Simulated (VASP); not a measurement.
# Os (Pm-3m) in VASP: single point with revPBE

Aim: the single point of Os with revPBE.

Program: VASP 6.6.1. These are calculated values, not measurements. Logs are shortened: lines on timing, memory, paths and dates and some standing lists are left out, and cuts for length are marked.

## Step 1: The cell of the first run

It takes space group Pm-3m (No. 221, cubic). The conventional cell has a = 2.448 Å, b = 2.448 Å, c = 2.448 Å, α = 90.00°, β = 90.00°, γ = 90.00°. Os (site symmetry m-3m) has 6 Os at 2.45 Å within 3.2 Å.

This isn't the form of Os at room conditions, which is hcp.

## Step 2: Single point, revPBE

Input file INCAR:

```
PREC     = Accurate       # precision mode
ENCUT    = 600            # plane-wave cutoff, eV
EDIFF    = 1E-6           # SCF threshold, eV
ISMEAR   = -1             # smearing method
SIGMA    = 0.05           # smearing width, eV
LREAL    = F              # projectors in reciprocal space
LASPH    = T              # aspherical terms in the spheres
NELM     = 120            # most SCF steps
ALGO     = Normal         # electronic algorithm
ISIF     = 2              # what is computed and relaxed
LWAVE    = F              # write WAVECAR
LCHARG   = F              # write CHGCAR
GGA      = RE             # functional
NBANDS   = 10             # bands
GGA_COMPAT= F
```

Input file KPOINTS:

```
regular mesh
0
Gamma
  21 21 21
```

Input file POSCAR:

```
Os
1.0
    2.4477735073      0.0000000000      0.0000000000
    0.0000000000      2.4477735073      0.0000000000
    0.0000000000      0.0000000000      2.4477735073
Os
1
Direct
    0.0000000000      0.0000000000      0.0000000000
```

Potentials or basis: VASP PAW PBE potentials, release 64 (Os).

Started as:

```sh
$ cat potpaw_PBE.64/Os/POTCAR > POTCAR
$ mpirun -np 1 vasp_std > vasp.out
```

OUTCAR:

```text
PREC = Accurate
   ENCUT = 600
   EDIFF = 1E-6
   ISMEAR = -1
   LREAL = F
   LASPH = T
   NELM = 120
   ISIF = 2
   GGA = RE

 ion  position               nearest neighbor table
   1  0.000  0.000  0.000-

  LATTYP: Found a simple cubic cell.
 ALAT       =     2.4477735073

  Lattice vectors:

 A1 = (   2.4477735073,   0.0000000000,   0.0000000000)
 A2 = (   0.0000000000,   2.4477735073,   0.0000000000)
 A3 = (   0.0000000000,   0.0000000000,   2.4477735073)

Analysis of symmetry for initial positions (statically):
=====================================================================
 Subroutine PRICEL returns:
 Original cell was already a primitive cell.

 Routine SETGRP: Setting up the symmetry group for a
 simple cubic supercell.

 Subroutine GETGRP returns: Found 48 space group operations
 (whereof 48 operations were pure point group operations)
 out of a pool of 48 trial point group operations.

The static configuration has the point symmetry O_h .

Analysis of symmetry for dynamics (positions and initial velocities):
=====================================================================
 Subroutine PRICEL returns:
 Original cell was already a primitive cell.

 Routine SETGRP: Setting up the symmetry group for a
 simple cubic supercell.

 Subroutine GETGRP returns: Found 48 space group operations
 (whereof 48 operations were pure point group operations)
 out of a pool of 48 trial point group operations.

The dynamic configuration has the point symmetry O_h .

 Subroutine INISYM returns: Found 48 space group operations
 (whereof 48 operations are pure point group operations),
 and found     1 'primitive' translations

----------------------------------------------------------------------------------------

                                     Primitive cell

  volume of cell :      14.6661

  direct lattice vectors                    reciprocal lattice vectors
     2.447773507  0.000000000  0.000000000     0.408534530  0.000000000  0.000000000
     0.000000000  2.447773507  0.000000000     0.000000000  0.408534530  0.000000000
     0.000000000  0.000000000  2.447773507     0.000000000  0.000000000  0.408534530

  length of vectors
     2.447773507  2.447773507  2.447773507     0.408534530  0.408534530  0.408534530

  position of ions in fractional coordinates (direct lattice)
     0.000000000  0.000000000  0.000000000

  ion indices of the primitive-cell ions
   primitive index   ion index
                 1           1

----------------------------------------------------------------------------------------

 KPOINTS: regular mesh

Automatic generation of k-mesh.
 Grid dimensions read from file:
 generate k-points for:   21   21   21

 Generating k-lattice:

  Cartesian coordinates                     Fractional coordinates (reciprocal lattice)
     0.019454025  0.000000000  0.000000000     0.047619048  0.000000000  0.000000000
     0.000000000  0.019454025  0.000000000     0.000000000  0.047619048  0.000000000
     0.000000000  0.000000000  0.019454025     0.000000000  0.000000000  0.047619048

  Length of vectors
     0.019454025  0.019454025  0.019454025

  Shift w.r.t. Gamma in fractional coordinates (k-lattice)
     0.000000000  0.000000000  0.000000000

 Subroutine IBZKPT returns following result:
 ===========================================

 Found    286 irreducible k-points:

 Following reciprocal coordinates:
            Coordinates               Weight
  0.000000  0.000000  0.000000      1.000000
  0.047619  0.000000  0.000000      6.000000
  0.095238  0.000000  0.000000      6.000000
  0.142857  0.000000  0.000000      6.000000
  0.190476  0.000000  0.000000      6.000000
  0.238095  0.000000  0.000000      6.000000
[... 16 lines left out ...]
  0.142857  0.095238  0.000000     24.000000
  0.190476  0.095238  0.000000     24.000000
 [... further k-points ...]
   k-points           NKPTS =    286   k-points in BZ     NKDIM =    286   number of bands    NBANDS=     10
   number of dos      NEDOS =    301   number of ions     NIONS =      1
   total plane-waves  NPLWV =   8000
   dimension x,y,z NGX =    20 NGY =   20 NGZ =   20
   dimension x,y,z NGXF=    40 NGYF=   40 NGZF=   40
   ions per type =               1
   NGX,Y,Z   is equivalent  to a cutoff of  13.58, 13.58, 13.58 a.u.
   NGXF,Y,Z  is equivalent  to a cutoff of  27.17, 27.17, 27.17 a.u.
 SYSTEM =  unknown system
   PREC   = accura    normal or accurate (medium, high low for compatibility)
   ISTART =      0    job   : 0-new  1-cont  2-samecut
   ICHARG =      2    charge: 1-file 2-atom 10-const
   ISPIN  =      1    spin polarized calculation?
   LNONCOLLINEAR =      F non collinear calculations
   LSORBIT =      F    spin-orbit coupling
   LASPH  =      T    aspherical Exc in radial PAW
   ENCUT  =  600.0 eV  44.10 Ry    6.64 a.u.   4.89  4.89  4.89*2*pi/ulx,y,z
   NELM   =    120;   NELMIN=  2; NELMDL= -5     # of ELM steps
   EDIFF  = 0.1E-05   stopping-criterion for ELM
   LREAL  =      F    real-space projection
   EDIFFG = 0.1E-04   stopping-criterion for IOM
   NSW    =      0    number of steps for IOM
   IBRION =     -1    ionic relax: 0-MD 1-quasi-New 2-CG
   NFREE  =      0    steps in history (QN), initial steepest desc. (CG)
   ISIF   =      2    stress and relaxation
   ISYM   =      2    0-nonsym 1-usesym 2-fastsym
   POTIM  = 0.5000    time-step for ionic-motion
   TEBEG  =    0.0;   TEEND  =   0.0 temperature during run
   PSTRESS=    0.0 pullay stress
   NELECT =       8.0000    total number of electrons
   NUPDOWN=      -1.0000    fix difference up-down
   EMIN   =  10.00;   EMAX   =-10.00  energy-range for DOS
   EFERMI =   0.00;   METHOD = LEGACY
   ISMEAR =    -1;   SIGMA  =   0.05  broadening in eV -4-tet -1-fermi 0-gaus
   EFERMI_NEDOS =   21; number of points for ismear=-14 and -15
   IALGO  =     38    algorithm
   IMIX   =      4    mixing-type and parameters
     AMIX     =   0.40;   BMIX     =  1.00
     AMIX_MAG =   1.60;   BMIX_MAG =  1.00
  volume/ion in A,a.u.               =      14.67        98.97
  Fermi-wavevector in a.u.,A,eV,Ry     =   1.337623  2.527740 24.344009  1.789234
  Thomas-Fermi vector in A             =   2.466157
   LORBIT       =      0    0 simple, 1 ext, 2 COOP (PROOUT), +10 PAW based schemes
   GGA     = RE    functional components
   LHFCALC =     F    Hartree Fock is set to
   AEXX    =    0.0000 exact exchange contribution
   IVDW    =     0    specifies the selected vdW correction
   LEPSILON=     F    determine dielectric tensor
   LRPA    =     F    only Hartree local field effects (RPA)
 non-spin polarized calculation
  energy-cutoff  :      600.00
  volume of cell :       14.67
 maximum number of plane-waves:       501
 NGX is ok and might be reduce to    20

 number of electron       7.9999999 magnetization

 Free energy of the ion-electron system (eV)
  ---------------------------------------------------
  ext. energy  EPLUGINS =         0.00000000
  ---------------------------------------------------
  free energy    TOTEN  =        -8.93158261 eV

  energy without entropy =       -8.92104420  energy(sigma->0) =       -8.92631341

 E-fermi :   9.0758     XC(G=0): -13.5813

 val. band max:        9.0677714258   @ k =   0.4286   0.3333   0.0000
 cond. band min:       9.0937110737   @ k =   0.2857   0.0476   0.0476
 fundamental gap:      0.0259396479
 Fermi energy:         9.0758338051

 k-point     1 :       0.0000    0.0000    0.0000
  band No.  band energies     occupation
      1      -1.4860      2.00000
      2       1.9947      2.00000
      3       1.9947      2.00000
      4      11.8656      0.00000
      5      11.8656      0.00000
      6      11.8656      0.00000
      7      25.5367      0.00000
      8      25.5367      0.00000
      9      25.5367      0.00000
     10      32.2788      0.00000

 k-point     2 :       0.0476    0.0000    0.0000
  band No.  band energies     occupation
      1      -1.4005      2.00000
      2       2.0150      2.00000
      3       2.0881      2.00000
      4      11.7400      0.00000
      5      11.7400      0.00000
      6      11.8747      0.00000
      7      25.0204      0.00000
      8      25.7152      0.00000
      9      25.7152      0.00000
     10      32.6767      0.00000

 k-point     3 :       0.0952    0.0000    0.0000
  band No.  band energies     occupation
      1      -1.1566      2.00000
      2       2.0746      2.00000
      3       2.3712      2.00000
      4      11.3906      0.00000
      5      11.3906      0.00000
      6      11.9012      0.00000
      7      23.8246      0.00000
      8      26.2198      0.00000
      9      26.2198      0.00000
     10      32.8884      0.00000

 k-point     4 :       0.1429    0.0000    0.0000
  band No.  band energies     occupation
      1      -0.7876      2.00000
      2       2.1694      2.00000
      3       2.8489      2.00000
      4      10.8839      0.00000
      5      10.8839      0.00000
      6      11.9431      0.00000
      7      22.4135      0.00000
      8      26.9744      0.00000
      9      26.9744      0.00000
     10      31.2999      0.00000

 k-point     5 :       0.1905    0.0000    0.0000
  band No.  band energies     occupation
      1      -0.3384      2.00000
      2       2.2929      2.00000
      3       3.5154      2.00000
      4      10.2968      0.00000
      5      10.2968      0.00000
      6      11.9968      0.00000
      7      21.0212      0.00000
      8      27.8891      0.00000
      9      27.8891      0.00000
     10      29.8134      0.00000

 k-point     6 :       0.2381    0.0000    0.0000
  band No.  band energies     occupation
      1       0.1487      2.00000
      2       2.4358      2.00000
      3       4.3371      2.00000
      4       9.6962      0.00001
      5       9.6962      0.00001
      6      12.0578      0.00000
      7      19.7678      0.00000
      8      28.4771      0.00000
      9      28.8830      0.00000
     10      28.8830      0.00000
[... 183 lines left out ...]
 k-point    21 :       0.4762    0.0476    0.0000
  band No.  band energies     occupation
      1       2.1030      2.00000
      2       3.0828      2.00000
      3       6.7391      2.00000
      4       7.8773      2.00000
      5       8.6171      1.99979
      6      12.1803      0.00000
      7      17.5889      0.00000
      8      24.9984      0.00000
      9      30.2520      0.00000
     10      32.3204      0.00000

 k-point    22 :       0.0952    0.0952    0.0000
  band No.  band energies     occupation
      1      -0.8223      2.00000
      2       2.3070      2.00000
      3       2.5877      2.00000
      4      10.8862      0.00000
      5      11.3394      0.00000
      6      11.5268      0.00000
      7      24.1754      0.00000
      8      24.7662      0.00000
      9      26.9112      0.00000
     10      32.4635      0.00000

 k-point    23 :       0.1429    0.0952    0.0000
  band No.  band energies     occupation
      1      -0.4504      2.00000
      2       2.4489      2.00000
      3       3.0107      2.00000
      4      10.3575      0.00000
      5      10.9061      0.00000
      6      11.5087      0.00000
      7      23.0045      0.00000
      8      25.1773      0.00000
      9      27.6777      0.00000
     10      31.4731      0.00000

 k-point    24 :       0.1905    0.0952    0.0000
  band No.  band energies     occupation
      1      -0.0013      2.00000
      2       2.5880      2.00000
      3       3.6499      2.00000
      4       9.7621      0.00000
      5      10.3347      0.00000
      6      11.5609      0.00000
      7      21.6185      0.00000
      8      25.9108      0.00000
      9      28.6095      0.00000
     10      30.2683      0.00000

 [... further k-points ...]

------------------------ aborting loop because EDIFF is reached ----------------------------------------

  FORCE on cell =-STRESS in cart. coord.  units (eV):
  Direction    XX          YY          ZZ          XY          YZ          ZX
  --------------------------------------------------------------------------------------
  -------------------------------------------------------------------------------------
  Total        4.7186945      4.7186945      4.7186945     -0.0000000     -0.0000000      0.0000000
  in kB      515.4882344    515.4882344    515.4882344     -0.0000000     -0.0000000      0.0000000
  external PRESSURE =     515.4882344 kB  Pullay stress =       0.0000000 kB

 VOLUME and BASIS-vectors are now :
 -----------------------------------------------------------------------------
  energy-cutoff  :      600.00
  volume of cell :       14.67
      direct lattice vectors                 reciprocal lattice vectors
     2.447773507  0.000000000  0.000000000     0.408534530  0.000000000  0.000000000
     0.000000000  2.447773507  0.000000000     0.000000000  0.408534530  0.000000000
     0.000000000  0.000000000  2.447773507     0.000000000  0.000000000  0.408534530

 POSITION                                       TOTAL-FORCE (eV/Angst)
 -----------------------------------------------------------------------------------
      0.00000      0.00000      0.00000         0.000000      0.000000      0.000000
 -----------------------------------------------------------------------------------
    total drift:                               -0.000000      0.000000      0.000000

  FREE ENERGIE OF THE ION-ELECTRON SYSTEM (eV)
  ---------------------------------------------------
  free  energy   TOTEN  =        -8.9315826126 eV

  energy  without entropy=       -8.9210441993  energy(sigma->0) =       -8.92631341
```

It took 28 s on 1 thread of Intel Xeon 8481C, shared host; peak memory 0.17 GiB.

What came out:

```
Free energy            : -8.9316 eV
Pressure               : 51.5 GPa
Band gap on the k mesh : zero (bands 4 and 5 overlap by 7.09 eV)
```

Caveat: the cell stands under pressure; the PAW data sets were made with another functional, which shifts forces and pressure a little; spin-orbit coupling is left out, which moves the levels of the heavy elements.

The gap in the log of VASP goes by the Fermi energy; the results here count the filled bands.